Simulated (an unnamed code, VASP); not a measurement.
B2P3 in VASP and in the unnamed code

```
CELL_PARAMETERS angstrom
6.10459 0.00000 0.00000
0.00000 6.10459 0.00000
0.00000 0.00000 3.29314
ATOMIC_POSITIONS crystal
B 0.30723 0.80723 0.24711
B 0.80723 0.69277 0.75289
B 0.19277 0.30723 0.75289
B 0.69277 0.19277 0.24711
P 0.50000 0.50000 0.00000
P 0.00000 0.00000 0.00000
P 0.17672 0.67672 0.73948
P 0.67672 0.82328 0.26052
P 0.32328 0.17672 0.26052
P 0.82328 0.32328 0.73948
```

Change from the starting cell: species swapped into the Cu3Se2 type (P-42_1m, No. 113).

Alike in both runs: functional PBE; k mesh 3 × 3 × 4; occupations gaussian, width 0.2 eV; no spin polarisation.

The unnamed code relaxed the structure, and its values are those at the end. VASP's run is a single point on that final structure, the one shown.

|  | VASP | unnamed code |
| --- | --- | --- |
| version | VASP 6.6.1 | unnamed code |
| potentials or method | VASP PAW PBE potentials, release 64 (B, P), cutoff 500 eV | scalar-relativistic, plane waves, PAW |
| valence electrons in the cell | 42 | 42 |

```csv
,VASP,unnamed code,unnamed code less VASP
gap on the k mesh at the Fermi level (eV),none,none,-
pressure (GPa),-0.3,0.0,+0.26
rms of the force components (eV/Å),0.024,0.022,-0.0024
```

A gap of «none» marks a metal or a gap that the smearing closes. The functional is the same, so the differences come from potentials, cutoffs and numerics.

The k mesh is coarse, so the values compare programs but aren't converged.

How long it took:

|  | VASP | unnamed code |
| --- | --- | --- |
| wall time | not given | 21 s |
| run on | 1 core | 1 thread |
| processor | Intel Xeon 8259CL | Intel Xeon Platinum 8488C (Sapphire Rapids) |
| launch command | `mpirun -np 1 vasp_std > vasp.out` | `dft run input.yaml --threads 1 --pin off --max-ram 2560MiB --backend cpu --events-out ev --progress --plain --runs-dir out` |

Each time is that of a single run on a host shared with other jobs, which can slow it. The unnamed code's time covers its whole relaxation, of 8 steps. The unnamed code was a development build. These times show the scale of the cost.
